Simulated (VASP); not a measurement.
Set up this calculation in VASP 6.6.1, as the native input.

| Item | Value |
| --- | --- |
| Task | single point |
| Functional | PBE |
| Potentials or basis | VASP PAW PBE potentials, release 64 (Sb, Al, Bi_d) |
| Cutoff | 500 eV |
| k mesh | 6 × 6 × 6 |
| Occupations | fermi-dirac, width 0.02 eV |
| Spin | no spin polarisation |
| Dipole correction | no |
| Further INCAR settings | ALGO = Normal; EDIFF = 1e-06; NBANDS = 41 |

The structure of Al4Bi3Sb lies in POSCAR:

```
Al4Bi3Sb
1.0
   -3.1892662444      3.1892662444      6.3789209705
    3.1892662444     -3.1892662444      6.3789209705
    3.1892662444      3.1892662444     -6.3789209705
Sb Al Bi
1 4 3
Direct
    0.0000000000      0.0000000000      0.0000000000
    0.6317305907      0.6317305907      0.5099082458
    0.8781776550      0.3682694093      0.0000000000
    0.1218223450      0.1218223450      0.4900917542
    0.3682694093      0.8781776550      0.0000000000
    0.2500000000      0.7500000000      0.5000000000
    0.5000000000      0.5000000000      0.0000000000
    0.7500000000      0.2500000000      0.5000000000
```

These files were run (other wordings do the same):

INCAR

```
SYSTEM = Al4Bi3Sb
PREC = Accurate
ENCUT = 500
EDIFF = 1E-6
ISMEAR = -1
SIGMA = 0.02
LREAL = .FALSE.
LASPH = .TRUE.
NELM = 120
ALGO = Normal
ISIF = 2
LWAVE = .FALSE.
LCHARG = .FALSE.
GGA = PE
NBANDS = 41
GGA_COMPAT = .FALSE.
```

KPOINTS

```
Automatic mesh
0
G
  6 6 6
  0 0 0
```

Potentials or basis: VASP PAW PBE potentials, release 64 (Sb, Al, Bi_d).

Run with:

```sh
$ cat potpaw_PBE.64/Sb/POTCAR potpaw_PBE.64/Al/POTCAR potpaw_PBE.64/Bi_d/POTCAR > POTCAR
$ mpirun -np 1 vasp_std > vasp.out
```

It gave:

- Pressure: 0.0 GPa
- Largest force: 0.019 eV/Å
- Band gap on the k mesh: zero (filled and empty bands touch)

Caveat: spin-orbit coupling is left out, which moves the levels of the heavy elements.

Wall time 3.5 min on 1 thread of AMD EPYC 9R45 96-Core Processor (Zen 5) (shared host), peak memory 0.62 GiB.
